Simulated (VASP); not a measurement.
# Nb (Im-3m) in VASP: single point with LDA

Aim: the single point of Nb with LDA.

Program: VASP 6.6.1. These are calculated values, not measurements. Logs are shortened: lines on timing, memory, paths and dates and some standing lists are left out, and cuts for length are marked.

### Step 1. The cell of the first run

The structure is cubic, space group Im-3m (No. 229). The conventional cell has a = 3.248 Å, b = 3.248 Å, c = 3.248 Å, α = 90.00°, β = 90.00°, γ = 90.00°. Nb (site symmetry m-3m) has 14 Nb at 2.81 to 3.25 Å within 3.7 Å.

### Step 2. Single point, LDA

INCAR reads:

```
  PREC = Accurate
  ENCUT = 500
  EDIFF = 1E-6
  ISMEAR = -5
  SIGMA = 0.1
  LREAL = False
  LASPH = True
  NELM = 120
  ALGO = Normal
  ISIF = 2
  LWAVE = False
  LCHARG = False
  GGA = CA
  NBANDS = 12
  GGA_COMPAT = False
```

KPOINTS reads:

```
Automatic mesh
0
Gamma
  18 18 18
```

POSCAR reads:

```
Nb
1.0
   -1.6238317588      1.6238317588      1.6238317588
    1.6238317588     -1.6238317588      1.6238317588
    1.6238317588      1.6238317588     -1.6238317588
Nb
1
Direct
    0.0000000000      0.0000000000      0.0000000000
```

Potentials or basis: VASP PAW LDA potentials, release 64 (Nb_sv).

Command:

```
$ cat potpaw_LDA.64/Nb_sv/POTCAR > POTCAR
$ mpirun -np 1 vasp_std > vasp.out
```

OUTCAR:

```text
PREC = Accurate
   ENCUT = 500
   EDIFF = 1E-6
   ISMEAR = -5
   LREAL = False
   LASPH = True
   NELM = 120
   ISIF = 2
   GGA = CA

 ion  position               nearest neighbor table
   1  0.000  0.000  0.000-

  LATTYP: Found a body centered cubic cell.
 ALAT       =     3.2476635176

  Lattice vectors:

 A1 = (  -1.6238317588,   1.6238317588,   1.6238317588)
 A2 = (   1.6238317588,  -1.6238317588,   1.6238317588)
 A3 = (   1.6238317588,   1.6238317588,  -1.6238317588)

Analysis of symmetry for initial positions (statically):
=====================================================================
 Subroutine PRICEL returns:
 Original cell was already a primitive cell.

 Routine SETGRP: Setting up the symmetry group for a
 body centered cubic supercell.

 Subroutine GETGRP returns: Found 48 space group operations
 (whereof 48 operations were pure point group operations)
 out of a pool of 48 trial point group operations.

The static configuration has the point symmetry O_h .

Analysis of symmetry for dynamics (positions and initial velocities):
=====================================================================
 Subroutine PRICEL returns:
 Original cell was already a primitive cell.

 Routine SETGRP: Setting up the symmetry group for a
 body centered cubic supercell.

 Subroutine GETGRP returns: Found 48 space group operations
 (whereof 48 operations were pure point group operations)
 out of a pool of 48 trial point group operations.

The dynamic configuration has the point symmetry O_h .

 Subroutine INISYM returns: Found 48 space group operations
 (whereof 48 operations are pure point group operations),
 and found     1 'primitive' translations

----------------------------------------------------------------------------------------

                                     Primitive cell

  volume of cell :      17.1271

  direct lattice vectors                    reciprocal lattice vectors
    -1.623831759  1.623831759  1.623831759     0.000000000  0.307913672  0.307913672
     1.623831759 -1.623831759  1.623831759     0.307913672  0.000000000  0.307913672
     1.623831759  1.623831759 -1.623831759     0.307913672  0.307913672  0.000000000

  length of vectors
     2.812559109  2.812559109  2.812559109     0.435455691  0.435455691  0.435455691

[... 79 lines left out ...]
   NELM   =    120;   NELMIN=  2; NELMDL= -5     # of ELM steps
   EDIFF  = 0.1E-05   stopping-criterion for ELM
   LREAL  =      F    real-space projection
   EDIFFG = 0.1E-04   stopping-criterion for IOM
   NSW    =      0    number of steps for IOM
   IBRION =     -1    ionic relax: 0-MD 1-quasi-New 2-CG
   NFREE  =      0    steps in history (QN), initial steepest desc. (CG)
   ISIF   =      2    stress and relaxation
   ISYM   =      2    0-nonsym 1-usesym 2-fastsym
   POTIM  = 0.5000    time-step for ionic-motion
   TEBEG  =    0.0;   TEEND  =   0.0 temperature during run
   PSTRESS=    0.0 pullay stress
   NELECT =      13.0000    total number of electrons
   NUPDOWN=      -1.0000    fix difference up-down
   EMIN   =  10.00;   EMAX   =-10.00  energy-range for DOS
   EFERMI =   0.00;   METHOD = LEGACY
   ISMEAR =    -5;   SIGMA  =   0.10  broadening in eV -4-tet -1-fermi 0-gaus
   EFERMI_NEDOS =   21; number of points for ismear=-14 and -15
   IALGO  =     38    algorithm
   IMIX   =      4    mixing-type and parameters
     AMIX     =   0.40;   BMIX     =  1.00
     AMIX_MAG =   1.60;   BMIX_MAG =  1.00
  volume/ion in A,a.u.               =      17.13       115.58
  Fermi-wavevector in a.u.,A,eV,Ry     =   1.493350  2.822022 30.342271  2.230094
  Thomas-Fermi vector in A             =   2.605762
   LORBIT       =      0    0 simple, 1 ext, 2 COOP (PROOUT), +10 PAW based schemes
   GGA     = CA    functional components
   LHFCALC =     F    Hartree Fock is set to
   AEXX    =    0.0000 exact exchange contribution
   IVDW    =     0    specifies the selected vdW correction
   LEPSILON=     F    determine dielectric tensor
   LRPA    =     F    only Hartree local field effects (RPA)
 non-spin polarized calculation
 Fermi weights with tetrahedron method with Bloechl corrections
  energy-cutoff  :      500.00
  volume of cell :       17.13
 maximum number of plane-waves:       466
 NGX is ok and might be reduce to    24

 number of electron      13.0000001 magnetization

 Free energy of the ion-electron system (eV)
  ---------------------------------------------------
  ext. energy  EPLUGINS =         0.00000000
  ---------------------------------------------------
  free energy    TOTEN  =       -11.25682188 eV

  energy without entropy =      -11.25682188  energy(sigma->0) =      -11.25682188

 E-fermi :  11.6988     XC(G=0): -12.9759

 val. band max:       11.7590272763   @ k =   0.3333   0.1667   0.1667
 cond. band min:      11.7125613042   @ k =   0.1111   0.0000   0.0000
 fundamental gap:     -0.0464659722
 Fermi energy:        11.6988283062

 k-point     1 :       0.0000    0.0000    0.0000
  band No.  band energies     occupation
      1     -42.2995      2.00000
      2     -17.6292      2.00000
      3     -17.6292      2.00000
      4     -17.6292      2.00000
      5       5.7046      2.00000
      6      12.0336      0.00000
      7      12.0336      0.00000
      8      12.0336      0.00000
      9      15.1072      0.00000
     10      15.1072      0.00000
     11      26.0856      0.00000
     12      26.0856      0.00000
[... 331 lines left out ...]
 k-point    24 :       0.3889    0.1111   -0.0000
  band No.  band energies     occupation
      1     -41.9920      2.00000
      2     -19.1385      2.00000
      3     -18.1800      2.00000
      4     -17.7163      2.00000
      5       8.1854      2.00000
      6      10.0277      2.00000
      7      13.0110     -0.00352
      8      15.0163      0.00000
      9      16.1937      0.00000
     10      18.9021      0.00000
     11      24.1599      0.00000
     12      24.7454      0.00000

 [... further k-points ...]
[... 5 lines left out ...]
  --------------------------------------------------------------------------------------
  -------------------------------------------------------------------------------------
  Total       -0.0343426     -0.0343426     -0.0343426     -0.0000000      0.0000000     -0.0000000
  in kB       -3.2126312     -3.2126312     -3.2126312     -0.0000000      0.0000000     -0.0000000
  external PRESSURE =      -3.2126312 kB  Pullay stress =       0.0000000 kB

 VOLUME and BASIS-vectors are now :
 -----------------------------------------------------------------------------
  energy-cutoff  :      500.00
  volume of cell :       17.13
      direct lattice vectors                 reciprocal lattice vectors
    -1.623831759  1.623831759  1.623831759     0.000000000  0.307913672  0.307913672
     1.623831759 -1.623831759  1.623831759     0.307913672  0.000000000  0.307913672
     1.623831759  1.623831759 -1.623831759     0.307913672  0.307913672  0.000000000

 POSITION                                       TOTAL-FORCE (eV/Angst)
 -----------------------------------------------------------------------------------
      0.00000      0.00000      0.00000         0.000000      0.000000      0.000000
 -----------------------------------------------------------------------------------
    total drift:                                0.000000      0.000000     -0.000000

  FREE ENERGIE OF THE ION-ELECTRON SYSTEM (eV)
  ---------------------------------------------------
  free  energy   TOTEN  =       -11.2568218808 eV

  energy  without entropy=      -11.2568218808  energy(sigma->0) =      -11.25682188
```

OSZICAR:

```text
N       E                     dE             d eps       ncg     rms          rms(c)
DAV:   1     0.118894485174E+03    0.11889E+03   -0.70714E+03  4696   0.106E+03
DAV:   2    -0.652622941411E+01   -0.12542E+03   -0.12070E+03  5012   0.405E+02
DAV:   3    -0.114013924540E+02   -0.48752E+01   -0.46275E+01  6908   0.715E+01
DAV:   4    -0.116646872676E+02   -0.26329E+00   -0.26138E+00  6704   0.143E+01
DAV:   5    -0.116745701720E+02   -0.98829E-02   -0.98734E-02  7032   0.235E+00    0.766E+00
DAV:   6    -0.112992183260E+02    0.37535E+00   -0.55826E-01  7672   0.978E+00    0.274E+00
DAV:   7    -0.112534556664E+02    0.45763E-01   -0.16156E-01  7764   0.511E+00    0.862E-01
DAV:   8    -0.112567707413E+02   -0.33151E-02   -0.11176E-02  5776   0.134E+00    0.370E-02
DAV:   9    -0.112568165781E+02   -0.45837E-04   -0.81288E-04  7656   0.289E-01    0.347E-02
DAV:  10    -0.112568240483E+02   -0.74701E-05   -0.17117E-05  5812   0.416E-02    0.206E-02
DAV:  11    -0.112568219646E+02    0.20837E-05   -0.77758E-06  6092   0.488E-02    0.366E-03
DAV:  12    -0.112568218808E+02    0.83724E-07   -0.13033E-07  3380   0.506E-03
   1 F= -.11256822E+02 E0= -.11256822E+02  d E =0.000000E+00
```

Wall time 70 s (1 thread of Intel Xeon (Emerald Rapids), shared host); peak memory 0.17 GiB.

Results:

* Free energy: -11.2568 eV
* Pressure: -0.3 GPa
* Band gap on the k mesh: zero (an odd number of electrons rules out a gap without spin polarisation)

Levels at points of the mesh, in eV from the Fermi level:
| k point | band 4 | band 5 | band 6 | band 7 | band 8 | band 9 |
| --- | --- | --- | --- | --- | --- | --- |
| (0.00, 0.00, 0.00) | -29.33 | -5.99 | 0.33 | 0.33 | 0.33 | 3.41 |
| (0.50, 0.00, 0.00) | -29.35 | -3.93 | -1.82 | 2.62 | 3.47 | 4.20 |
| (0.50, 0.50, 0.50) | -30.42 | -4.03 | -4.03 | 5.98 | 5.98 | 5.98 |

Caveat: tetrahedron occupations give inexact forces and stress in metals.
